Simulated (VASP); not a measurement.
# NaSnI3 in VASP: further runs

NaSnI3 is run at these levels: HSE06; tasks: single point.

Program: VASP 6.6.1. These are calculated values, not measurements. Logs are shortened: lines on timing, memory, paths and dates and some standing lists are left out, and cuts for length are marked.

### Step 1. The cell of the first run

Symmetry: Pm-3m, No. 221, cubic system. Conventional cell: a = 6.202 Å, b = 6.202 Å, c = 6.202 Å, α = 90.00°, β = 90.00°, γ = 90.00°. Within 5.8 Å of Na (site symmetry m-3m) lie 12 I at 4.39 Å and 8 Sn at 5.37 Å. Within 4.1 Å of Sn (site symmetry m-3m) lie 6 I at 3.10 Å. Within 4.1 Å of I (site symmetry 4/mmm) lie 2 Sn at 3.10 Å.

### Step 2. Single point, HSE06

Contents of POSCAR:

```
NaSnI3
1.0
    6.2015391289      0.0000000000      0.0000000000
    0.0000000000      6.2015391289      0.0000000000
    0.0000000000      0.0000000000      6.2015391289
Na Sn I
1 1 3
Direct
    0.0000000000      0.0000000000      0.0000000000
    0.5000000000      0.5000000000      0.5000000000
    0.5000000000      0.5000000000      0.0000000000
    0.5000000000      0.0000000000      0.5000000000
    0.0000000000      0.5000000000      0.5000000000
```

Contents of INCAR.step1:

```
  ALGO = Normal
  EDIFF = 1E-5
  ENCUT = 520
  GGA = PE
  ISIF = 2
  ISMEAR = 0
  LASPH = T
  LCHARG = F
  LREAL = F
  LWAVE = T
  NBANDS = 29
  NELM = 80
  PREC = Accurate
  SIGMA = 0.01
```

Contents of INCAR.step2:

```
  ALGO = Normal
  EDIFF = 1E-6
  ENCUT = 520
  GGA = PE
  HFSCREEN = 0.2079
  ISIF = 2
  ISMEAR = 0
  ISTART = 1
  LASPH = T
  LCHARG = F
  LHFCALC = T
  LREAL = F
  LWAVE = F
  NBANDS = 29
  NELM = 80
  PREC = Accurate
  PRECFOCK = Fast
  SIGMA = 0.01
```

Contents of KPOINTS:

```
k-points
0
Gamma
  2 2 2
```

Potentials or basis: VASP PAW PBE potentials, release 64 (Na_pv, Sn_d, I).

Run with:

```
$ cat potpaw_PBE.64/Na_pv/POTCAR potpaw_PBE.64/Sn_d/POTCAR potpaw_PBE.64/I/POTCAR > POTCAR
$ cp INCAR.step1 INCAR
$ mpirun -np 1 vasp_std > vasp.out
$ cp INCAR.step2 INCAR
$ mpirun -np 1 vasp_std > vasp.out
```

OUTCAR:

```text
EDIFF = 1E-6
   ENCUT = 520
   GGA = PE
   HFSCREEN = 0.2079
   ISIF = 2
   ISMEAR = 0
   ISTART = 1
   LASPH = T
   LHFCALC = T
   LREAL = F
   NELM = 80
   PREC = Accurate
   PRECFOCK = Fast

 ion  position               nearest neighbor table
   1  0.000  0.000  0.000-
   2  0.500  0.500  0.500-   3 3.10   4 3.10   5 3.10   3 3.10   4 3.10   5 3.10
   3  0.500  0.500  0.000-   2 3.10   2 3.10
   4  0.500  0.000  0.500-   2 3.10   2 3.10
   5  0.000  0.500  0.500-   2 3.10   2 3.10

  LATTYP: Found a simple cubic cell.
 ALAT       =     6.2015391289

  Lattice vectors:

 A1 = (   6.2015391289,   0.0000000000,   0.0000000000)
 A2 = (   0.0000000000,   6.2015391289,   0.0000000000)
 A3 = (   0.0000000000,   0.0000000000,   6.2015391289)

Analysis of symmetry for initial positions (statically):
=====================================================================
 Subroutine PRICEL returns:
 Original cell was already a primitive cell.

 Routine SETGRP: Setting up the symmetry group for a
 simple cubic supercell.

 Subroutine GETGRP returns: Found 48 space group operations
 (whereof 48 operations were pure point group operations)
 out of a pool of 48 trial point group operations.

The static configuration has the point symmetry O_h .

Analysis of symmetry for dynamics (positions and initial velocities):
=====================================================================
 Subroutine PRICEL returns:
 Original cell was already a primitive cell.

 Routine SETGRP: Setting up the symmetry group for a
 simple cubic supercell.

 Subroutine GETGRP returns: Found 48 space group operations
 (whereof 48 operations were pure point group operations)
 out of a pool of 48 trial point group operations.

The dynamic configuration has the point symmetry O_h .

 Subroutine INISYM returns: Found 48 space group operations
 (whereof 48 operations are pure point group operations),
 and found     1 'primitive' translations

----------------------------------------------------------------------------------------

                                     Primitive cell

  volume of cell :     238.5055

  direct lattice vectors                    reciprocal lattice vectors
     6.201539129  0.000000000  0.000000000     0.161250293  0.000000000  0.000000000
     0.000000000  6.201539129  0.000000000     0.000000000  0.161250293  0.000000000
     0.000000000  0.000000000  6.201539129     0.000000000  0.000000000  0.161250293

  length of vectors
     6.201539129  6.201539129  6.201539129     0.161250293  0.161250293  0.161250293

  position of ions in fractional coordinates (direct lattice)
     0.000000000  0.000000000  0.000000000
     0.500000000  0.500000000  0.500000000
     0.500000000  0.500000000  0.000000000
     0.500000000  0.000000000  0.500000000
     0.000000000  0.500000000  0.500000000

  ion indices of the primitive-cell ions
   primitive index   ion index
                 1           1
                 2           2
                 3           3
                 4           4
                 5           5

----------------------------------------------------------------------------------------

 KPOINTS: k-points

Automatic generation of k-mesh.
 Grid dimensions read from file:
 generate k-points for:    2    2    2

 Generating k-lattice:

  Cartesian coordinates                     Fractional coordinates (reciprocal lattice)
     0.080625146  0.000000000  0.000000000     0.500000000  0.000000000  0.000000000
     0.000000000  0.080625146  0.000000000     0.000000000  0.500000000  0.000000000
     0.000000000  0.000000000  0.080625146     0.000000000  0.000000000  0.500000000

  Length of vectors
     0.080625146  0.080625146  0.080625146

  Shift w.r.t. Gamma in fractional coordinates (k-lattice)
     0.000000000  0.000000000  0.000000000

 Subroutine IBZKPT returns following result:
 ===========================================

 Found      4 irreducible k-points:

 Following reciprocal coordinates:
            Coordinates               Weight
  0.000000  0.000000  0.000000      1.000000
  0.500000  0.000000  0.000000      3.000000
  0.500000  0.500000  0.000000      3.000000
  0.500000  0.500000  0.500000      1.000000
   k-points           NKPTS =      4   k-points in BZ     NKDIM =      8   number of bands    NBANDS=     29
   number of dos      NEDOS =    301   number of ions     NIONS =      5
   total plane-waves  NPLWV = 110592
   dimension x,y,z NGX =    48 NGY =   48 NGZ =   48
   dimension x,y,z NGXF=    96 NGYF=   96 NGZF=   96
   ions per type =               1   1   3
   NGX,Y,Z   is equivalent  to a cutoff of  12.87, 12.87, 12.87 a.u.
   NGXF,Y,Z  is equivalent  to a cutoff of  25.73, 25.73, 25.73 a.u.
 SYSTEM =  unknown system
   PREC   = accura    normal or accurate (medium, high low for compatibility)
   ISTART =      1    job   : 0-new  1-cont  2-samecut
   ICHARG =      0    charge: 1-file 2-atom 10-const
   ISPIN  =      1    spin polarized calculation?
   LNONCOLLINEAR =      F non collinear calculations
   LSORBIT =      F    spin-orbit coupling
   LASPH  =      T    aspherical Exc in radial PAW
   ENCUT  =  520.0 eV  38.22 Ry    6.18 a.u.  11.53 11.53 11.53*2*pi/ulx,y,z
   NELM   =     80;   NELMIN=  2; NELMDL=  0     # of ELM steps
   EDIFF  = 0.1E-05   stopping-criterion for ELM
   LREAL  =      F    real-space projection
   EDIFFG = 0.1E-04   stopping-criterion for IOM
   NSW    =      0    number of steps for IOM
   IBRION =     -1    ionic relax: 0-MD 1-quasi-New 2-CG
   NFREE  =      0    steps in history (QN), initial steepest desc. (CG)
   ISIF   =      2    stress and relaxation
   ISYM   =      3    0-nonsym 1-usesym 2-fastsym
   POTIM  = 0.5000    time-step for ionic-motion
   TEBEG  =    0.0;   TEEND  =   0.0 temperature during run
   PSTRESS=    0.0 pullay stress
   NELECT =      42.0000    total number of electrons
   NUPDOWN=      -1.0000    fix difference up-down
   EMIN   =  10.00;   EMAX   =-10.00  energy-range for DOS
   EFERMI =   0.00;   METHOD = LEGACY
   ISMEAR =     0;   SIGMA  =   0.01  broadening in eV -4-tet -1-fermi 0-gaus
   EFERMI_NEDOS =   21; number of points for ismear=-14 and -15
   IALGO  =     38    algorithm
   IMIX   =      1    mixing-type and parameters
     AMIX     =   0.40;   BMIX     =  1.00
     AMIX_MAG =   1.60;   BMIX_MAG =  1.00
  volume/ion in A,a.u.               =      47.70       321.90
  Fermi-wavevector in a.u.,A,eV,Ry     =   0.917611  1.734033 11.456232  0.842009
  Thomas-Fermi vector in A             =   2.042599
   LORBIT       =      0    0 simple, 1 ext, 2 COOP (PROOUT), +10 PAW based schemes
   GGA     = PE    functional components
   LHFCALC =     T    Hartree Fock is set to
   PRECFOCK=fast      Normal, Fast or Accurate (Low or Medium for compatibility)
   ENCUT4O =  -1.0   cutoff for four orbital integrals eV
   NKREDX  =     1    reduce k-point grid by
   NKREDY  =     1    reduce k-point grid by
   NKREDZ  =     1    reduce k-point grid by
   AEXX    =    0.2500 exact exchange contribution
   HFSCREEN=    0.2079 screening length (either q_TF or 0.3 A-1)
   HFSCREENC=   0.2079 screening length for correlation (either q_TF or 0.3 A-1)
   ENCUTFOCK=  -1.0 apply spherical cutoff to Coloumb kernel
   IVDW    =     0    specifies the selected vdW correction
   LEPSILON=     F    determine dielectric tensor
   LRPA    =     F    only Hartree local field effects (RPA)
 non-spin polarized calculation
 Gauss-broadening in eV      SIGMA  =   0.01
  energy-cutoff  :      520.00
  volume of cell :      238.51
 maximum number of plane-waves:      6488
 NGX is ok and might be reduce to    48
  NGX = 28; NGY = 28; NGZ = 28

 number of electron      42.0000005 magnetization

 Free energy of the ion-electron system (eV)
  ---------------------------------------------------
  ext. energy  EPLUGINS =         0.00000000
  ---------------------------------------------------
  free energy    TOTEN  =       -14.61933030 eV

  energy without entropy =      -14.61933030  energy(sigma->0) =      -14.61933030

 E-fermi :   2.2422     XC(G=0):  -5.8502

 val. band max:        2.1114720803   @ k =   0.5000   0.5000   0.5000
 cond. band min:       2.8780028735   @ k =   0.5000   0.5000   0.5000
 fundamental gap:      0.7665307932
 Fermi energy:         2.2422404112

 k-point     1 :       0.0000    0.0000    0.0000
  band No.  band energies     occupation
      1     -27.0531      2.00000
      2     -27.0531      2.00000
      3     -27.0531      2.00000
      4     -22.4877      2.00000
      5     -22.4877      2.00000
      6     -22.4608      2.00000
[... 21 lines left out ...]
     28       7.5383      0.00000
     29       7.5383      0.00000

 k-point     2 :       0.5000    0.0000    0.0000
  band No.  band energies     occupation
      1     -27.0532      2.00000
      2     -27.0531      2.00000
      3     -27.0531      2.00000
      4     -22.4877      2.00000
      5     -22.4871      2.00000
      6     -22.4610      2.00000
[... 21 lines left out ...]
     28       7.1829      0.00000
     29       7.1829      0.00000

 k-point     3 :       0.5000    0.5000    0.0000
  band No.  band energies     occupation
      1     -27.0531      2.00000
      2     -27.0531      2.00000
      3     -27.0531      2.00000
      4     -22.4874      2.00000
      5     -22.4868      2.00000
      6     -22.4612      2.00000
[... 21 lines left out ...]
     28       6.7988      0.00000
     29       8.9990      0.00000

 k-point     4 :       0.5000    0.5000    0.5000
  band No.  band energies     occupation
      1     -27.0532      2.00000
      2     -27.0532      2.00000
      3     -27.0531      2.00000
      4     -22.4868      2.00000
      5     -22.4868      2.00000
      6     -22.4612      2.00000
[... 21 lines left out ...]
     28       7.9718      0.00000
     29       8.1424      0.00000

------------------------ aborting loop because EDIFF is reached ----------------------------------------

  FORCE on cell =-STRESS in cart. coord.  units (eV):
  Direction    XX          YY          ZZ          XY          YZ          ZX
  --------------------------------------------------------------------------------------
  -------------------------------------------------------------------------------------
  Total        2.0475331      2.0475331      2.0475331     -0.0000000      0.0000000     -0.0000000
  in kB       13.7544441     13.7544441     13.7544441     -0.0000000      0.0000000     -0.0000000
  external PRESSURE =      13.7544441 kB  Pullay stress =       0.0000000 kB

 VOLUME and BASIS-vectors are now :
 -----------------------------------------------------------------------------
  energy-cutoff  :      520.00
  volume of cell :      238.51
      direct lattice vectors                 reciprocal lattice vectors
     6.201539129  0.000000000  0.000000000     0.161250293  0.000000000  0.000000000
     0.000000000  6.201539129  0.000000000     0.000000000  0.161250293  0.000000000
     0.000000000  0.000000000  6.201539129     0.000000000  0.000000000  0.161250293

 POSITION                                       TOTAL-FORCE (eV/Angst)
 -----------------------------------------------------------------------------------
      0.00000      0.00000      0.00000         0.000000      0.000000      0.000000
      3.10077      3.10077      3.10077         0.000000      0.000000      0.000000
      3.10077      3.10077      0.00000         0.000000      0.000000      0.000000
      3.10077      0.00000      3.10077         0.000000      0.000000      0.000000
      0.00000      3.10077      3.10077         0.000000      0.000000      0.000000
 -----------------------------------------------------------------------------------
    total drift:                                0.000002      0.000005      0.000008

  FREE ENERGIE OF THE ION-ELECTRON SYSTEM (eV)
  ---------------------------------------------------
  free  energy   TOTEN  =       -14.6193303029 eV

  energy  without entropy=      -14.6193303029  energy(sigma->0) =      -14.61933030
```

It took 2.4 min on 1 thread of Intel Xeon 6975P-C (Granite Rapids), shared host; peak memory 0.45 GiB.

Results:

* Free energy: -14.6193 eV
* Pressure: 1.4 GPa
* Band gap on the k mesh: 0.77 eV

Levels at points of the mesh, in eV from the valence-band top:
| k point | band 19 | band 20 | band 21 | band 22 | band 23 | band 24 |
| --- | --- | --- | --- | --- | --- | --- |
| (0.00, 0.00, 0.00) | -2.54 | -2.54 | -2.54 | 1.38 | 4.62 | 4.62 |
| (0.50, 0.00, 0.00) | -2.57 | -2.57 | -1.77 | 1.45 | 2.81 | 3.47 |
| (0.50, 0.50, 0.00) | -2.86 | -2.00 | -0.86 | 1.22 | 1.22 | 2.68 |
| (0.50, 0.50, 0.50) | -1.99 | -1.99 | 0.00 | 0.77 | 0.77 | 0.77 |

Caveat: the k points lie up to 0.51 Å⁻¹ apart; the PAW data sets were made with another functional, which shifts forces and pressure a little; spin-orbit coupling is left out, which moves the levels of the heavy elements. A k mesh can miss the band edges.

(Continued in part 2 of 2.)
